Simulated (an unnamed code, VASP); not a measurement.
# Os: VASP beside the unnamed code

Contents of INCAR:

```
SYSTEM = Os
  PREC = Accurate
  ENCUT = 520
  EDIFF = 1E-6
  ISMEAR = -1
  SIGMA = 0.05
  LREAL = .False.
  LASPH = .True.
  NELM = 100
  ALGO = Fast
  ISIF = 2
  LWAVE = .False.
  LCHARG = .True.
  GGA = PE
  LELF = .True.
  LVHAR = .True.
  NBANDS = 42
```

File KPOINTS:

```
Automatic mesh
0
Gamma
  6 6 6
  0 0 0
```

Contents of POSCAR:

```
Os
1.0
    5.1396001270      0.0000000000      0.0000000000
    0.0000000000      4.6752547957      0.0000000000
   -1.3921557139      0.0000000000      4.9773666041
Os
8
Direct
    0.8620818000      0.1580433800      0.1386956200
    0.1379182000      0.6580433800      0.3613043800
    0.1379182000      0.8419566200      0.8613043800
    0.8620818000      0.3419566200      0.6386956200
    0.3933279900      0.1617895400      0.2959952400
    0.6066720100      0.6617895400      0.2040047600
    0.6066720100      0.8382104600      0.7040047600
    0.3933279900      0.3382104600      0.7959952400
```

The input input.yaml:

```yaml
crystal:
  lattice:
    - [5.139600127, 0.0, 0.0]
    - [0.0, 4.6752547957, 0.0]
    - [-1.3921557139, 0.0, 4.9773666041]
  atoms:
    - { symbol: Os, position: [0.8620818, 0.15804338, 0.13869562] }
    - { symbol: Os, position: [0.1379182, 0.65804338, 0.36130438] }
    - { symbol: Os, position: [0.1379182, 0.84195662, 0.86130438] }
    - { symbol: Os, position: [0.8620818, 0.34195662, 0.63869562] }
    - { symbol: Os, position: [0.39332799, 0.16178954, 0.29599524] }
    - { symbol: Os, position: [0.60667201, 0.66178954, 0.20400476] }
    - { symbol: Os, position: [0.60667201, 0.83821046, 0.70400476] }
    - { symbol: Os, position: [0.39332799, 0.33821046, 0.79599524] }
hamiltonian:
  xc: pbe
  pseudopotentials: { kind: paw }
kpoints:
  mp_grid: { grid: [6, 6, 6] }
scf:
  occupations: { method: fermi_dirac, width: 0.05 }
output:
  forces: true
  stress: true
  eigenvalues: true
```

Alike in both runs: task single point; functional PBE; k mesh 6 × 6 × 6; occupations fermi-dirac, width 0.05 eV; no spin polarisation.

|  | VASP | unnamed code |
| --- | --- | --- |
| version | VASP 6.6.1 | unnamed code |
| potentials or method | VASP PAW PBE potentials, release 64 (Os) | unnamed-code PAW |
| plane-wave cutoff (eV) | 520 | 420 |
| valence electrons in the cell | 64 | 128 |

VASP gave:

* gap on the k mesh at the Fermi level (eV): none
* pressure (GPa): -4.0
* traceless stress, the component that is largest in VASP (GPa): -0.18
* rms of the force components (eV/Å): 0.027

Problem. Which values does the unnamed code return?

Solution. gap on the k mesh at the Fermi level (eV): none; pressure (GPa): -3.6; traceless stress, the component that is largest in VASP (GPa): -0.26; rms of the force components (eV/Å): 0.031.

Atom by atom the forces differ by 0.010 eV/Å (rms over components). A gap of «none» marks a metal or a gap that the smearing closes. VASP's potentials hold 64 valence electrons a cell and the unnamed code's 128, so a difference there can come from the potentials and not from the codes.

Neither program's run includes spin-orbit coupling.

How long it took:

|  | VASP | unnamed code |
| --- | --- | --- |
| wall time | not given | 9.5 s |
| run on | 1 core | 4 threads |
| processor | virtual AMD Turin | Arm Neoverse V1 |
| launch command | `mpirun -np 1 vasp_std > vasp.out` | `dft run input.yaml --threads 4 --pin off --max-ram 10240MiB --backend cpu --events-out ev --progress --plain --runs-dir out` |

Each run was timed once on a shared host, so it is rough. A run may also have computed things that aren't shown. The unnamed code was a development build. These times show the scale of the cost.
